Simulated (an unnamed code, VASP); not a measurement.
## Two plane-wave programs on Pt

INCAR

```
SYSTEM = Pt
  PREC = Accurate
  ENCUT = 520
  EDIFF = 1E-6
  ISMEAR = 0
  SIGMA = 0.15
  LREAL = .FALSE.
  LASPH = .TRUE.
  NELM = 100
  ALGO = Fast
  ISIF = 2
  LWAVE = .FALSE.
  LCHARG = .FALSE.
  GGA = PS
  NBANDS = 11
```

Contents of KPOINTS:

```
Automatic mesh
0
G
  30 30 30
  0 0 0
```

File POSCAR:

```
Pt
1.0
   -1.6044504719      1.6044504719      1.4760944342
    1.6044504719     -1.6044504719      1.4760944342
    1.6044504719      1.6044504719     -1.4760944342
Pt
1
Direct
    0.0000000000      0.0000000000      0.0000000000
```

Input for the unnamed code:

```yaml
crystal:
  lattice:
    - [-1.6044504719, 1.6044504719, 1.4760944342]
    - [1.6044504719, -1.6044504719, 1.4760944342]
    - [1.6044504719, 1.6044504719, -1.4760944342]
  atoms:
    - { symbol: Pt, position: [0.0, 0.0, 0.0] }
basis:
  ecutwfc: 420
kpoints:
  mp_grid: { grid: [30, 30, 30] }
hamiltonian:
  xc: pbesol
scf:
  occupations: { method: gaussian, width: 0.15 }
output:
  forces: true
  stress: true
  eigenvalues: true
```

Alike in both runs: task single point; functional PBEsol; k mesh 30 × 30 × 30; occupations gaussian, width 0.15 eV; no spin polarisation.

|  | VASP | unnamed code |
| --- | --- | --- |
| version | VASP 6.6.1 | unnamed code |
| potentials or method | VASP PAW PBE potentials, release 64 (Pt) | scalar-relativistic, plane waves, PAW |
| plane-wave cutoff (eV) | 520 | 420 |
| valence electrons in the cell | 10 | 18 |

VASP gave:

```
gap on the k mesh at the Fermi level (eV)                     : none
pressure (GPa)                                                : -0.6
traceless stress, the component that is largest in VASP (GPa) : -6.08
```

Problem. Estimate the unnamed code's values.

Solution. gap on the k mesh at the Fermi level (eV): none; pressure (GPa): -0.2; traceless stress, the component that is largest in VASP (GPa): -6.11.

VASP's potentials were made for PBE, not for PBEsol. A gap of «none» marks a metal or a gap that the smearing closes. With one functional, cell and mesh, what is left measures potentials, basis and numerics. VASP's potentials hold 10 valence electrons a cell and the unnamed code's 18, so a difference there can come from the potentials and not from the codes.

Spin-orbit coupling is off throughout.

Time and hardware:

- unnamed code: 22 s of wall time on 1 thread of an Arm Neoverse V1, started by `dft run input.yaml --threads 1 --pin off --max-ram 2560MiB --backend cpu --events-out ev --progress --plain --runs-dir out`.

Each time is that of a single run on a shared host, so it is rough. A time includes anything else that the run computed. The unnamed code was a development build.
